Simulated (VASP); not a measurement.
A run of VASP 6.6.1 is set up as follows.

Contents of INCAR:

```
SYSTEM = InP
PREC     = Accurate       ! precision mode
ENCUT    = 400            ! plane-wave cutoff, eV
EDIFF    = 1E-6           ! SCF threshold, eV
ISMEAR   = 0              ! smearing method
SIGMA    = 0.02           ! smearing width, eV
LREAL    = .False.        ! projectors in reciprocal space
LASPH    = .True.         ! aspherical terms in the spheres
NELM     = 120            ! most SCF steps
ALGO     = Normal         ! electronic algorithm
ISIF     = 2              ! what is computed and relaxed
LWAVE    = .False.        ! write WAVECAR
LCHARG   = .True.         ! write CHGCAR
LDIPOL   = .True.       
IDIPOL   = 3            
DIPOL    = 0.5 0.5 0.500
LELF     = .True.         ! ELF
LVHAR    = .True.       
LVACPOTAV= .True.       
NBANDS   = 16             ! bands
GGA_COMPAT= .False.      
NELMDL   = -8
```

The input KPOINTS:

```
Automatic mesh
0
Gamma
  9 9 1
  0 0 0
```

File POSCAR:

```
InP
1.0
    4.3450000000      0.0000000000      0.0000000000
   -2.1725000000      3.7628803794      0.0000000000
    0.0000000000      0.0000000000     28.0000000000
In P
1 1
Direct
    0.3333333333      0.6666666667      0.5051071429
    0.6666666667      0.3333333333      0.4948928571
```

Potentials or basis: VASP PAW LDA potentials, release 64 (In_d, P).

Run with:

```bash
$ cat potpaw_LDA.64/In_d/POTCAR potpaw_LDA.64/P/POTCAR > POTCAR
$ mpirun -np 1 vasp_std > vasp.out
```

Q: What does it give for the band gap on the k mesh?

A: 0.01 eV (least direct gap 0.62 eV).

Q: What does it give for the largest force?

A: 0.004 eV/Å.

Forces on the atoms (eV/Å):
```
In   0.000  0.000 -0.004
P    0.000  0.000  0.004
```

Caveat: semilocal functionals underestimate gaps, and a narrow one can read as zero; spin-orbit coupling is left out, which moves the levels of the heavy elements.

Run time: the LDA single point behind this (2 atoms in its input) took 72 s of wall time on one MPI rank of Intel Xeon 8481C. The host was shared with other jobs.
